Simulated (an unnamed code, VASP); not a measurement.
## Cs3B4: VASP beside the unnamed code

File INCAR:

```
ALGO = Normal
EDIFF = 1E-6
ENCUT = 500
GGA = PE
GGA_COMPAT = F
ISIF = 2
ISMEAR = 0
LASPH = T
LCHARG = F
LREAL = F
LWAVE = F
NBANDS = 28
NELM = 120
PREC = Accurate
SIGMA = 0.1
```

KPOINTS

```
k-points
0
Gamma
  4 4 4
```

File POSCAR:

```
Cs3B4
1.0
    5.8449203400      0.0000000000      0.0000000000
    0.0000000000      5.8449203400      0.0000000000
    0.0000000000      0.0000000000      5.8449203400
Cs B
3 4
Direct
    0.0000000000      0.0000000000      0.5000000000
    0.5000000000      0.0000000000      0.0000000000
    0.0000000000      0.5000000000      0.0000000000
    0.7206873300      0.7206873300      0.7206873300
    0.2793126700      0.2793126700      0.7206873300
    0.2793126700      0.7206873300      0.2793126700
    0.7206873300      0.2793126700      0.2793126700
```

Input for the unnamed code:

```yaml
crystal:
  lattice:
    - [5.84492034, 0.0, 0.0]
    - [0.0, 5.84492034, 0.0]
    - [0.0, 0.0, 5.84492034]
  atoms:
    - { symbol: Cs, position: [0.0, 0.0, 0.5] }
    - { symbol: Cs, position: [0.5, 0.0, 0.0] }
    - { symbol: Cs, position: [0.0, 0.5, 0.0] }
    - { symbol: B, position: [0.72068733, 0.72068733, 0.72068733] }
    - { symbol: B, position: [0.27931267, 0.27931267, 0.72068733] }
    - { symbol: B, position: [0.27931267, 0.72068733, 0.27931267] }
    - { symbol: B, position: [0.72068733, 0.27931267, 0.27931267] }
basis:
  ecutwfc: 420
kpoints:
  mp_grid: { grid: [4, 4, 4] }
hamiltonian:
  xc: pbe
scf:
  occupations: { method: gaussian, width: 0.1 }
  lower_state_search: "off"
output:
  forces: true
  stress: true
  eigenvalues: true
```

Change from the starting cell: species swapped into the Ge3As4 type (P-43m, No. 215).

Alike in both runs: task single point; functional PBE; k mesh 4 × 4 × 4; occupations gaussian, width 0.1 eV; no spin polarisation.

|  | VASP | unnamed code |
| --- | --- | --- |
| version | VASP 6.6.1 | unnamed code |
| potentials or method | VASP PAW PBE potentials, release 64 (Cs_sv, B) | scalar-relativistic, plane waves, PAW |
| plane-wave cutoff (eV) | 500 | 420 |
| valence electrons in the cell | 39 | 39 |

The unnamed code gave:

- gap on the k mesh at the Fermi level (eV): none
- pressure (GPa): 6.9
- rms of the force components (eV/Å): 0.918

Which values does VASP return?

gap on the k mesh at the Fermi level (eV): none; pressure (GPa): 7.3; rms of the force components (eV/Å): 0.932.

Atom by atom the forces differ by 0.015 eV/Å (rms over components). A gap of «none» marks a metal or a gap that the smearing closes.

Neither program's run includes spin-orbit coupling.

Run times:

- unnamed code: 6.2 s of wall time on 1 thread of an Arm Neoverse V1, started by `dft run input.yaml --threads 1 --pin off --max-ram 2048MiB --backend cpu --events-out ev --progress --plain --runs-dir out`.

Each run was timed once on a shared host, so it is rough. A run may also have computed things that aren't shown. The unnamed code was a development build.
